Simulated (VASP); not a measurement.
# NaB5 (Immm) in VASP: single point with PBE

Aim: the single point of NaB5 with PBE.

Everything below comes from runs of VASP 6.6.1. Logs are shortened: lines on timing, memory, paths and dates and some standing lists are left out, and cuts for length are marked.

### Step 1. The cell of the first run

Symmetry: Immm, No. 71, orthorhombic system. The conventional cell has a = 2.437 Å, b = 5.698 Å, c = 7.440 Å, α = 90.00°, β = 90.00°, γ = 90.00°. Within 3.2 Å of Na (site symmetry mmm) lie 2 Na at 2.44 Å and 14 B at 2.51 to 2.85 Å. Within 2.3 Å of B (site symmetry m) lie 4 B at 1.72 to 1.78 Å. B (site symmetry mmm) has 4 B at 1.76 Å within 2.3 Å.

### Step 2. Single point, PBE

Input file INCAR:

```
SYSTEM = NaB5
ALGO = Normal ; EDIFF = 1E-6
ENCUT = 520 ; GGA = PE
ISIF = 2 ; ISMEAR = 0
LASPH = .True. ; LCHARG = .False.
LREAL = .False. ; LWAVE = .False.
NBANDS = 20 ; NELM = 80
PREC = Accurate ; SIGMA = 0.1
```

Input file KPOINTS:

```
k-points
0
Gamma
  16 16 16
  0 0 0
```

Input file POSCAR:

```
NaB5
1.0
   -1.2186514825      2.8488448715      3.7197723544
    1.2186514825     -2.8488448715      3.7197723544
    1.2186514825      2.8488448715     -3.7197723544
Na B
1 5
Direct
    0.5000000000      0.5000000000      0.0000000000
    0.9446945949      0.2935014367      0.6511931583
    0.0000000000      0.5000000000      0.5000000000
    0.0553054051      0.7064985633      0.3488068417
    0.3576917216      0.7064985633      0.6511931583
    0.6423082784      0.2935014367      0.3488068417
```

Potentials or basis: VASP PAW PBE potentials, release 64 (Na_pv, B).

Launch:

```console
cat potpaw_PBE.64/Na_pv/POTCAR potpaw_PBE.64/B/POTCAR > POTCAR
mpirun -np 1 vasp_std > vasp.out
```

OUTCAR:

```text
SYSTEM = NaB5
   EDIFF = 1E-6
   ENCUT = 520
   GGA = PE
   ISIF = 2
   ISMEAR = 0
   LASPH = .True.
   LREAL = .False.
   NELM = 80
   PREC = Accurate

 ion  position               nearest neighbor table
   1  0.500  0.500  0.000-
   2  0.945  0.294  0.651-   6 1.72   3 1.76   4 1.78   4 1.78
   3  0.000  0.500  0.500-   5 1.76   6 1.76   2 1.76   4 1.76
   4  0.055  0.706  0.349-   5 1.72   3 1.76   2 1.78   2 1.78
   5  0.358  0.706  0.651-   4 1.72   3 1.76   6 1.78   6 1.78
   6  0.642  0.294  0.349-   2 1.72   3 1.76   5 1.78   5 1.78

  LATTYP: Found a body centered orthorhombic cell.
 ALAT       =     2.4373029650
 B/A-ratio  =     2.3377027086
 C/A-ratio  =     3.0523676439

  Lattice vectors:

 A1 = (  -1.2186514825,   2.8488448715,   3.7197723544)
 A2 = (   1.2186514825,  -2.8488448715,   3.7197723544)
 A3 = (   1.2186514825,   2.8488448715,  -3.7197723544)

Analysis of symmetry for initial positions (statically):
=====================================================================
 Subroutine PRICEL returns:
 Original cell was already a primitive cell.

 Routine SETGRP: Setting up the symmetry group for a
 body centered orthorhombic supercell.

 Subroutine GETGRP returns: Found  8 space group operations
 (whereof  8 operations were pure point group operations)
 out of a pool of  8 trial point group operations.

The static configuration has the point symmetry D_2h.

Analysis of symmetry for dynamics (positions and initial velocities):
=====================================================================
 Subroutine PRICEL returns:
 Original cell was already a primitive cell.

 Routine SETGRP: Setting up the symmetry group for a
 body centered orthorhombic supercell.

 Subroutine GETGRP returns: Found  8 space group operations
 (whereof  8 operations were pure point group operations)
 out of a pool of  8 trial point group operations.

The dynamic configuration has the point symmetry D_2h.

 Subroutine INISYM returns: Found  8 space group operations
 (whereof  8 operations are pure point group operations),
 and found     1 'primitive' translations

----------------------------------------------------------------------------------------

                                     Primitive cell

  volume of cell :      51.6565

  direct lattice vectors                    reciprocal lattice vectors
    -1.218651483  2.848844871  3.719772354     0.000000000  0.175509732  0.134416828
     1.218651483 -2.848844871  3.719772354     0.410289576  0.000000000  0.134416828
     1.218651483  2.848844871 -3.719772354     0.410289576  0.175509732  0.000000000

  length of vectors
     4.841253444  4.841253444  4.841253444     0.221069106  0.431746939  0.446252397

  position of ions in fractional coordinates (direct lattice)
     0.500000000  0.500000000  0.000000000
     0.944694595  0.293501437  0.651193158
     0.000000000  0.500000000  0.500000000
     0.055305405  0.706498563  0.348806842
     0.357691722  0.706498563  0.651193158
     0.642308278  0.293501437  0.348806842

  ion indices of the primitive-cell ions
   primitive index   ion index
                 1           1
                 2           2
                 3           3
                 4           4
                 5           5
                 6           6

----------------------------------------------------------------------------------------

 KPOINTS: k-points

Automatic generation of k-mesh.
 Grid dimensions read from file:
 generate k-points for:   16   16   16

 Generating k-lattice:

  Cartesian coordinates                     Fractional coordinates (reciprocal lattice)
     0.000000000  0.010969358  0.008401052     0.062500000 -0.000000000  0.000000000
     0.025643098  0.000000000  0.008401052     0.000000000  0.062500000  0.000000000
     0.025643098  0.010969358  0.000000000     0.000000000 -0.000000000  0.062500000

  Length of vectors
     0.013816819  0.026984184  0.027890775

  Shift w.r.t. Gamma in fractional coordinates (k-lattice)
     0.000000000  0.000000000  0.000000000

 Subroutine IBZKPT returns following result:
 ===========================================

 Found    621 irreducible k-points:

 Following reciprocal coordinates:
            Coordinates               Weight
  0.000000  0.000000  0.000000      1.000000
  0.062500 -0.000000  0.000000      4.000000
  0.125000 -0.000000  0.000000      4.000000
  0.187500 -0.000000  0.000000      4.000000
  0.250000 -0.000000  0.000000      4.000000
  0.312500 -0.000000  0.000000      4.000000
[... 16 lines left out ...]
 -0.187500  0.062500 -0.000000      8.000000
 -0.125000  0.062500 -0.000000      8.000000
 [... further k-points ...]
   k-points           NKPTS =    621   k-points in BZ     NKDIM =    621   number of bands    NBANDS=     20
   number of dos      NEDOS =    301   number of ions     NIONS =      6
   total plane-waves  NPLWV =  46656
   dimension x,y,z NGX =    36 NGY =   36 NGZ =   36
   dimension x,y,z NGXF=    72 NGYF=   72 NGZF=   72
   ions per type =               1   5
   NGX,Y,Z   is equivalent  to a cutoff of  12.36, 12.36, 12.36 a.u.
   NGXF,Y,Z  is equivalent  to a cutoff of  24.72, 24.72, 24.72 a.u.
 SYSTEM =  NaB5
   PREC   = accura    normal or accurate (medium, high low for compatibility)
   ISTART =      0    job   : 0-new  1-cont  2-samecut
   ICHARG =      2    charge: 1-file 2-atom 10-const
   ISPIN  =      1    spin polarized calculation?
   LNONCOLLINEAR =      F non collinear calculations
   LSORBIT =      F    spin-orbit coupling
   LASPH  =      T    aspherical Exc in radial PAW
   ENCUT  =  520.0 eV  38.22 Ry    6.18 a.u.   9.00  9.00  9.00*2*pi/ulx,y,z
   NELM   =     80;   NELMIN=  2; NELMDL= -5     # of ELM steps
   EDIFF  = 0.1E-05   stopping-criterion for ELM
   LREAL  =      F    real-space projection
   EDIFFG = 0.1E-04   stopping-criterion for IOM
   NSW    =      0    number of steps for IOM
   IBRION =     -1    ionic relax: 0-MD 1-quasi-New 2-CG
   NFREE  =      0    steps in history (QN), initial steepest desc. (CG)
   ISIF   =      2    stress and relaxation
   ISYM   =      2    0-nonsym 1-usesym 2-fastsym
   POTIM  = 0.5000    time-step for ionic-motion
   TEBEG  =    0.0;   TEEND  =   0.0 temperature during run
   PSTRESS=    0.0 pullay stress
   NELECT =      22.0000    total number of electrons
   NUPDOWN=      -1.0000    fix difference up-down
   EMIN   =  10.00;   EMAX   =-10.00  energy-range for DOS
   EFERMI =   0.00;   METHOD = LEGACY
   ISMEAR =     0;   SIGMA  =   0.10  broadening in eV -4-tet -1-fermi 0-gaus
   EFERMI_NEDOS =   21; number of points for ismear=-14 and -15
   IALGO  =     38    algorithm
   IMIX   =      4    mixing-type and parameters
     AMIX     =   0.40;   BMIX     =  1.00
     AMIX_MAG =   1.60;   BMIX_MAG =  1.00
  volume/ion in A,a.u.               =       8.61        58.10
  Fermi-wavevector in a.u.,A,eV,Ry     =   1.231707  2.327589 20.641436  1.517103
  Thomas-Fermi vector in A             =   2.366506
   LORBIT       =      0    0 simple, 1 ext, 2 COOP (PROOUT), +10 PAW based schemes
   GGA     = PE    functional components
   LHFCALC =     F    Hartree Fock is set to
   AEXX    =    0.0000 exact exchange contribution
   IVDW    =     0    specifies the selected vdW correction
   LEPSILON=     F    determine dielectric tensor
   LRPA    =     F    only Hartree local field effects (RPA)
 non-spin polarized calculation
 Gauss-broadening in eV      SIGMA  =   0.10
  energy-cutoff  :      520.00
  volume of cell :       51.66
 maximum number of plane-waves:      1424
   NGX = 17   NGY = 17   NGZ = 17

 number of electron      21.9999989 magnetization

 Free energy of the ion-electron system (eV)
  ---------------------------------------------------
  ext. energy  EPLUGINS =         0.00000000
  ---------------------------------------------------
  free energy    TOTEN  =       -31.98542883 eV

  energy without entropy =      -31.97649117  energy(sigma->0) =      -31.98096000

 E-fermi :   5.0410     XC(G=0): -11.1117

 val. band max:        5.0310489677   @ k =  -0.4375   0.4375  -0.0000
 cond. band min:       5.0410766532   @ k =   0.1875   0.4375   0.0625
 fundamental gap:      0.0100276855
 Fermi energy:         5.0409562963

 k-point     1 :       0.0000    0.0000    0.0000
  band No.  band energies     occupation
      1     -18.6456      2.00000
      2     -18.6397      2.00000
      3     -18.3937      2.00000
      4      -8.6575      2.00000
      5      -4.6800      2.00000
      6      -3.9544      2.00000
[... 12 lines left out ...]
     19      16.4639      0.00000
     20      17.7695      0.00000

 k-point     2 :       0.0625   -0.0000    0.0000
  band No.  band energies     occupation
      1     -18.6459      2.00000
      2     -18.6399      2.00000
      3     -18.3937      2.00000
      4      -8.6381      2.00000
      5      -4.8302      2.00000
      6      -3.8234      2.00000
[... 12 lines left out ...]
     19      16.6029      0.00000
     20      17.7608      0.00000

 k-point     3 :       0.1250   -0.0000    0.0000
  band No.  band energies     occupation
      1     -18.6466      2.00000
      2     -18.6402      2.00000
      3     -18.3937      2.00000
      4      -8.5803      2.00000
      5      -5.1351      2.00000
      6      -3.5762      2.00000
[... 12 lines left out ...]
     19      17.0019      0.00000
     20      17.7311      0.00000

 k-point     4 :       0.1875   -0.0000    0.0000
  band No.  band energies     occupation
      1     -18.6478      2.00000
      2     -18.6406      2.00000
      3     -18.3938      2.00000
      4      -8.4858      2.00000
      5      -5.4805      2.00000
      6      -3.3280      2.00000
[... 429 lines left out ...]
 k-point    23 :      -0.1875    0.0625   -0.0000
  band No.  band energies     occupation
      1     -18.6422      2.00000
      2     -18.6361      2.00000
      3     -18.4237      2.00000
      4      -8.4409      2.00000
      5      -5.3353      2.00000
      6      -3.1814      2.00000
[... 12 lines left out ...]
     19      17.1420      0.00000
     20      17.7463      0.00000

 k-point    24 :      -0.1250    0.0625   -0.0000
  band No.  band energies     occupation
      1     -18.6413      2.00000
      2     -18.6357      2.00000
      3     -18.4237      2.00000
      4      -8.5219      2.00000
      5      -5.0135      2.00000
      6      -3.4634      2.00000
[... 12 lines left out ...]
     19      16.9875      0.00000
     20      17.7038      0.00000

 [... further k-points ...]
[... 5 lines left out ...]
  --------------------------------------------------------------------------------------
  -------------------------------------------------------------------------------------
  Total       -0.0018286      0.0354986      0.0400795     -0.0000000      0.0000000      0.0000000
  in kB       -0.0567144      1.1010263      1.2431060     -0.0000000      0.0000000      0.0000000
  external PRESSURE =       0.7624726 kB  Pullay stress =       0.0000000 kB

 VOLUME and BASIS-vectors are now :
 -----------------------------------------------------------------------------
  energy-cutoff  :      520.00
  volume of cell :       51.66
      direct lattice vectors                 reciprocal lattice vectors
    -1.218651483  2.848844871  3.719772354     0.000000000  0.175509732  0.134416828
     1.218651483 -2.848844871  3.719772354     0.410289576  0.000000000  0.134416828
     1.218651483  2.848844871 -3.719772354     0.410289576  0.175509732  0.000000000

 POSITION                                       TOTAL-FORCE (eV/Angst)
 -----------------------------------------------------------------------------------
      0.00000      0.00000      3.71977        -0.000000      0.000000      0.000000
      0.00000      3.71030      2.18352         0.000000      0.003184      0.000763
      1.21865      0.00000      0.00000        -0.000000      0.000000      0.000000
      1.21865     -0.86145      1.53626        -0.000000     -0.003184     -0.000763
      1.21865      0.86145      1.53626        -0.000000      0.003184     -0.000763
     -0.00000      1.98739      2.18352         0.000000     -0.003184      0.000763
 -----------------------------------------------------------------------------------
    total drift:                                0.000000     -0.000000      0.000000

  FREE ENERGIE OF THE ION-ELECTRON SYSTEM (eV)
  ---------------------------------------------------
  free  energy   TOTEN  =       -31.9854288291 eV

  energy  without entropy=      -31.9764911744  energy(sigma->0) =      -31.98096000
```

It took 9.6 min on 1 thread of Intel Xeon Platinum 8259CL at 2.50GHz (Skylake/Cascade Lake), shared host; peak memory 0.59 GiB.

What came out:

```
Free energy            : -31.9854 eV
Pressure               : 0.1 GPa
Largest force          : 0.003 eV/Å
Band gap on the k mesh : zero (bands 11 and 12 overlap by 5.53 eV)
```

Forces in eV/Å, atoms in the order of the input:
```
Na   0.000  0.000  0.000
B    0.000  0.003  0.001
B    0.000  0.000  0.000
B    0.000 -0.003 -0.001
B    0.000  0.003 -0.001
B    0.000 -0.003  0.001
```

Stress tensor (GPa, compression positive):
```
-0.01  0.00  0.00
 0.00  0.11  0.00
 0.00  0.00  0.12
```
